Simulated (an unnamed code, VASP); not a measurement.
# Two plane-wave programs on HfNbSe4

```
Hf Nb Se
1.0
     0.00000    4.26432    4.26432
     4.26432    0.00000    4.26432
     4.26432    4.26432    0.00000
Hf Nb Se
1 1 4
Direct
  0.75000 0.75000 0.75000
  0.00000 0.00000 0.00000
  0.87407 0.37531 0.37531
  0.37531 0.37531 0.37531
  0.37531 0.87407 0.37531
  0.37531 0.37531 0.87407
```

Change from the starting cell: species swapped into the CeLuAl4 type (F-43m, No. 216).

Alike in both runs: task relaxation of cell and atoms; functional PBE; k mesh 4 × 4 × 4; occupations gaussian, width 0.1 eV; collinear spin.

|  | VASP | unnamed code |
| --- | --- | --- |
| version | VASP 6.6.1 | unnamed code |
| potentials or method | VASP PAW PBE potentials, release 64 (Hf_pv, Nb_sv, Se), cutoff 600 eV | scalar-relativistic, plane waves, PAW |
| valence electrons in the cell | 47 | 103 |

The unnamed code gave:

| Item | Value |
| --- | --- |
| gap on the k mesh at the Fermi level, each at its own relaxed structure (eV) | none |
| net moment per atom (μB) | 0.00 |
| relaxed volume (Å³/atom) | 20.13 |
| relaxed cell length with the largest relative difference (Å) | 5.548 |

Problem. Which values does VASP return?

Solution. gap on the k mesh at the Fermi level, each at its own relaxed structure (eV): none; net moment per atom (μB): 0.00; relaxed volume (Å³/atom): 20.08; relaxed cell length with the largest relative difference (Å): 5.544.

A gap of «none» marks a metal or a gap that the smearing closes. VASP's potentials hold 47 valence electrons a cell and the unnamed code's 103, so a difference there can come from the potentials and not from the codes. The unnamed code's warnings: no starting moments.

Spin-orbit coupling is off throughout. Noted on VASP's run: the volume moved by over 15 %.

Run times:

|  | VASP | unnamed code |
| --- | --- | --- |
| wall time | not given | 122 s |
| run on | 1 core | 1 thread |
| processor | Intel Xeon Platinum 8259CL (Skylake/Cascade Lake) | Intel Xeon at 2.7 GHz |
| launch command | `mpirun -np 1 vasp_std > vasp.out` | `dft run input.yaml --threads 1 --pin off --max-ram 2560MiB --backend cpu --events-out ev --progress --plain --runs-dir out` |

Each time is that of a single run on a shared host, so it is rough. The unnamed code's time covers its whole relaxation, of 6 steps. The unnamed code was a development build. These times show the scale of the cost.
